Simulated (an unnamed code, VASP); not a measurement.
# Two plane-wave programs on Hf2Se3S3

File INCAR:

```
SYSTEM = Hf2Se3S3
PREC = Accurate ; ENCUT = 520
EDIFF = 1E-7 ; ISMEAR = -1
SIGMA = 0.1362 ; LREAL = Auto
LASPH = .True. ; NELM = 100
ALGO = Normal ; ISIF = 2
LWAVE = .False. ; LCHARG = .False.
GGA = PE ; IVDW = 12
NBANDS = 70
```

KPOINTS

```
Automatic mesh
0
Gamma
  3 3 3
  0 0 0
```

POSCAR

```
Hf2Se3S3
1.0
    7.3673110000     -0.0439010000     -0.0180960000
   -0.0439010000      7.5102110000     -0.0415870000
   -0.0180960000     -0.0415870000      7.3739650000
Hf Se S
4 6 6
Direct
    0.0762232238      0.6106539630      0.9750978870
    0.4794718344      0.7212552502      0.5358311141
    0.4388584632      0.8426397234      0.0228669504
    0.8506382747      0.2671779540      0.2102493350
    0.5924190772      0.1240513861      0.9454744223
    0.2015954527      0.3127891923      0.0512722896
    0.6753562379      0.9350291716      0.3636734354
    0.7149084478      0.7435988634      0.8020056061
    0.4474440297      0.3679565004      0.3983029738
    0.0105326531      0.1934471301      0.4987861009
    0.2908248066      0.6527590371      0.2546657092
    0.2232558599      0.8283419651      0.7194935288
    0.4493601174      0.5245532544      0.8427454709
    0.2512654917      0.3191302365      0.5938341212
    0.8444382500      0.5749973916      0.2112779848
    0.1337871956      0.9311680059      0.1897408314
```

Input for the unnamed code:

```yaml
crystal:
  lattice:
    - [7.367311, -0.043901, -0.018096]
    - [-0.043901, 7.510211, -0.041587]
    - [-0.018096, -0.041587, 7.373965]
  atoms:
    - { symbol: Hf, position: [0.0762232238, 0.610653963, 0.975097887] }
    - { symbol: Hf, position: [0.4794718344, 0.7212552502, 0.5358311141] }
    - { symbol: Hf, position: [0.4388584632, 0.8426397234, 0.0228669504] }
    - { symbol: Hf, position: [0.8506382747, 0.267177954, 0.210249335] }
    - { symbol: Se, position: [0.5924190772, 0.1240513861, 0.9454744223] }
    - { symbol: Se, position: [0.2015954527, 0.3127891923, 0.0512722896] }
    - { symbol: Se, position: [0.6753562379, 0.9350291716, 0.3636734354] }
    - { symbol: Se, position: [0.7149084478, 0.7435988634, 0.8020056061] }
    - { symbol: Se, position: [0.4474440297, 0.3679565004, 0.3983029738] }
    - { symbol: Se, position: [0.0105326531, 0.1934471301, 0.4987861009] }
    - { symbol: S, position: [0.2908248066, 0.6527590371, 0.2546657092] }
    - { symbol: S, position: [0.2232558599, 0.8283419651, 0.7194935288] }
    - { symbol: S, position: [0.4493601174, 0.5245532544, 0.8427454709] }
    - { symbol: S, position: [0.2512654917, 0.3191302365, 0.5938341212] }
    - { symbol: S, position: [0.84443825, 0.5749973916, 0.2112779848] }
    - { symbol: S, position: [0.1337871956, 0.9311680059, 0.1897408314] }
basis:
  ecutwfc: 420
kpoints:
  mp_grid: { grid: [3, 3, 3] }
hamiltonian:
  xc: pbe
  dispersion: d3bj
scf:
  occupations: { method: fermi_dirac, width: 0.1362 }
output:
  forces: true
  stress: true
  eigenvalues: true
  populations: true
  write_density: true
  write_potential: true
  elf: true
  volumetric_format: npy
```

Alike in both runs: task single point; functional PBE; dispersion D3(BJ); k mesh 3 × 3 × 3; occupations fermi-dirac, width 0.1362 eV; no spin polarisation.

|  | VASP | unnamed code |
| --- | --- | --- |
| version | VASP 6.6.1 | unnamed code |
| potentials or method | VASP PAW PBE potentials, release 64 (Hf_pv, Se, S) | scalar-relativistic, plane waves, PAW |
| plane-wave cutoff (eV) | 520 | 420 |
| valence electrons in the cell | 112 | 236 |

VASP gave:

```
gap on the k mesh at the Fermi level (eV) : 0.41
least direct gap on the mesh (eV)         : 0.47
rms of the force components (eV/Å)        : 0.973
```

Estimate the unnamed code's values.

gap on the k mesh at the Fermi level (eV): 0.41; least direct gap on the mesh (eV): 0.47; rms of the force components (eV/Å): 0.972.

Atom by atom the forces differ by 0.028 eV/Å (rms over components). VASP's potentials hold 112 valence electrons a cell and the unnamed code's 236, so a difference there can come from the potentials and not from the codes.

Neither program's run includes spin-orbit coupling.

Cost of the runs:

- unnamed code: 74 s of wall time on 2 threads of an Arm Neoverse V2, started by `dft run input.yaml --threads 2 --pin off --max-ram 5120MiB --backend cpu --events-out ev --progress --plain --runs-dir out`.

Each time is that of a single run on a host shared with other jobs, which can slow it. A run may also have computed things that aren't shown. The unnamed code was a development build. These times show the scale of the cost.
